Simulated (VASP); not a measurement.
Input of a VASP 6.6.1 run:

INCAR

```
PREC = Accurate ; ENCUT = 690
EDIFF = 1E-6 ; ISMEAR = 0
SIGMA = 0.1 ; LREAL = False
LASPH = True ; NELM = 300
ALGO = All ; ISIF = 2
LWAVE = False ; LCHARG = False
GGA = PE ; NBANDS = 28
GGA_COMPAT = False ; LMAXMIX = 6
ISEARCH = 1 ; KPAR = 4
```

Contents of KPOINTS:

```
Automatic mesh
0
Gamma
  6 6 4
```

File POSCAR:

```
SmAgTe2
1.0
    5.4577728500      0.0000000000      0.0000000000
   -2.7288864250      4.7265699362      0.0000000000
    0.0000000000      0.0000000000      6.0321474113
Sm Ag Te
1 1 2
Direct
    0.0000000000      0.0000000000      0.3924371906
    0.0000000000      0.0000000000      0.8901725905
    0.3333333333      0.6666666667      0.5167627695
    0.6666666667      0.3333333333      0.5167627695
```

Potentials or basis: VASP PAW PBE potentials, release 64 (Sm, Ag, Te).

Run with:

```console
$ cat potpaw_PBE.64/Sm/POTCAR potpaw_PBE.64/Ag/POTCAR potpaw_PBE.64/Te/POTCAR > POTCAR
$ mpirun -np 4 vasp_std > vasp.out
```

Problem. Estimate the largest force.

Solution. 0.176 eV/Å.

Problem. Predict the band gap on the k mesh.

Solution. Zero (an odd number of electrons rules out a gap without spin polarisation).

Forces on the atoms (eV/Å):
```
Sm   0.000  0.000 -0.176
Ag   0.000  0.000 -0.136
Te   0.000  0.000  0.156
Te   0.000  0.000  0.156
```

Caveat: spin-orbit coupling is left out, which moves the levels of the heavy elements; an odd number of electrons without spin polarisation forces a metal; a magnetic or distorted state may lie lower; semilocal functionals describe open f shells poorly, which spoils levels, moments and volumes. Spin polarisation is off, so any magnetic state and its effect on volume and gap are missing.

Run time: the PBE single point behind this (4 atoms in its input) took 4.5 min (wall time) on 4 MPI ranks of Intel Xeon Platinum 8488C (Sapphire Rapids). The host was shared with other jobs, which can slow a run.
